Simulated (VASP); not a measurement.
Input of a VASP 6.6.1 run:

The input INCAR:

```
  PREC = Accurate
  ENCUT = 520
  EDIFF = 1E-8
  ISMEAR = -1
  SIGMA = 0.05
  LREAL = False
  LASPH = True
  NELM = 80
  ALGO = Normal
  ISIF = 2
  LWAVE = False
  LCHARG = False
  GGA = PE
  LEFG = True
  NBANDS = 57
```

File KPOINTS:

```
regular mesh
0
Gamma
  5 6 4
```

POSCAR

```
HPbNO4
1.0
    6.8587600000      0.0000000000     -0.0149100000
    0.0000000000      4.2286500000      0.0000000000
   -3.3751900000      0.0000000000      7.2819400000
H Pb N O
2 2 2 8
Direct
    0.2254900000      0.7500000000      0.5073000000
    0.7745100000      0.2500000000      0.4927000000
    0.3022900000      0.2500000000      0.2849400000
    0.6977100000      0.7500000000      0.7150600000
    0.2148400000      0.7500000000      0.8356700000
    0.7851600000      0.2500000000      0.1643300000
    0.3307800000      0.7500000000      0.4533800000
    0.4090900000      0.7500000000      0.8690100000
    0.1550800000      0.7500000000      0.9653700000
    0.0708300000      0.7500000000      0.6695500000
    0.6692200000      0.2500000000      0.5466100000
    0.5909100000      0.2500000000      0.1309900000
    0.8449200000      0.2500000000      0.0346300000
    0.9291700000      0.2500000000      0.3304500000
```

Potentials or basis: VASP PAW PBE potentials, release 64 (H, Pb_d, N, O).

Run with:

```console
$ cat potpaw_PBE.64/H/POTCAR potpaw_PBE.64/Pb_d/POTCAR potpaw_PBE.64/N/POTCAR potpaw_PBE.64/O/POTCAR > POTCAR
$ mpirun -np 1 vasp_std > vasp.out
```

Predict the band gap on the k mesh.

3.06 eV (least direct gap 3.27 eV).

Predict the largest force.

0.464 eV/Å.

Predict the pressure.

0.6 GPa.

Stress tensor (GPa, compression positive):
```
 1.09  0.00 -0.03
 0.00 -0.17  0.00
-0.03  0.00  0.79
```

Caveat: the standard files for N, O and F lose accuracy on very short bonds; without QUAD_EFG the Cq values of the log hold for a quadrupole moment of 1 mb, not for the nuclei; spin-orbit coupling is left out, which moves the levels of the heavy elements. A k mesh can miss the band edges.

The VASP run behind this (14 atoms in its input) took 18 min of wall time on one MPI rank of Intel Xeon 8481C. The host was shared, so the time is rough.
